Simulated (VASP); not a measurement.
Write the native input for VASP 6.6.1 that does the following.

| Property | Result |
| --- | --- |
| Task | single point |
| Functional | PBE |
| Potentials or basis | VASP PAW PBE potentials, release 64 (Si) |
| Cutoff | 520 eV |
| k mesh | 10 × 10 × 6 |
| Occupations | gaussian, width 0.03 eV |
| Spin | no spin polarisation |
| Dipole correction | no |
| Further INCAR settings | ALGO = Normal; EDIFF = 1e-06; NBANDS = 26 |

The structure of Si lies in POSCAR:

```
Si
1.0
    7.2349098260     -1.8561808184     -0.0049619774
    7.2349098260      1.8561808184     -0.0049619774
   -0.7861949000      0.0000000000      6.3198892699
Si
8
Direct
    0.0556626766      0.0556626766      0.8741223998
    0.9443373234      0.9443373234      0.1258776002
    0.5592316403      0.5592316403      0.6536355466
    0.4407683597      0.4407683597      0.3463644534
    0.2128941927      0.2128941927      0.0570665815
    0.7871058073      0.7871058073      0.9429334185
    0.7270271396      0.7270271396      0.5856010939
    0.2729728604      0.2729728604      0.4143989061
```

This cell differs from its parent crystal: strain +0.0400 x Voigt [1, -1, 0, 0, 0, 0].

These files were run (other wordings do the same):

INCAR

```
PREC     = Accurate       # precision mode
ENCUT    = 520            # plane-wave cutoff, eV
EDIFF    = 1E-6           # SCF threshold, eV
ISMEAR   = 0              # smearing method
SIGMA    = 0.03           # smearing width, eV
LREAL    = F              # projectors in reciprocal space
LASPH    = T              # aspherical terms in the spheres
NELM     = 100            # most SCF steps
ALGO     = Normal         # electronic algorithm
ISIF     = 2              # what is computed and relaxed
LWAVE    = F              # write WAVECAR
LCHARG   = F              # write CHGCAR
GGA      = PE             # functional
NBANDS   = 26             # bands
```

KPOINTS

```
regular mesh
0
Gamma
  10 10 6
```

Potentials or basis: VASP PAW PBE potentials, release 64 (Si).

The run is started by

```console
$ cat potpaw_PBE.64/Si/POTCAR > POTCAR
$ mpirun -np 1 vasp_std > vasp.out
```

Results of the run:

```json
{"Pressure": "0.7 GPa", "Largest force": "0.720 eV/Å", "Band gap on the k mesh": "0.63 eV (least direct gap 0.94 eV)"}
```

Caveat: the cell differs from its parent crystal (strain +0.0400 x Voigt [1, -1, 0, 0, 0, 0]); the stress differs along the axes, from -6 to 8 GPa.

It took 22 min on 1 thread of Intel(R) Xeon(R) Platinum 8375C CPU @ 2.90GHz (Ice Lake), on a shared host, peak memory 0.7 GiB.
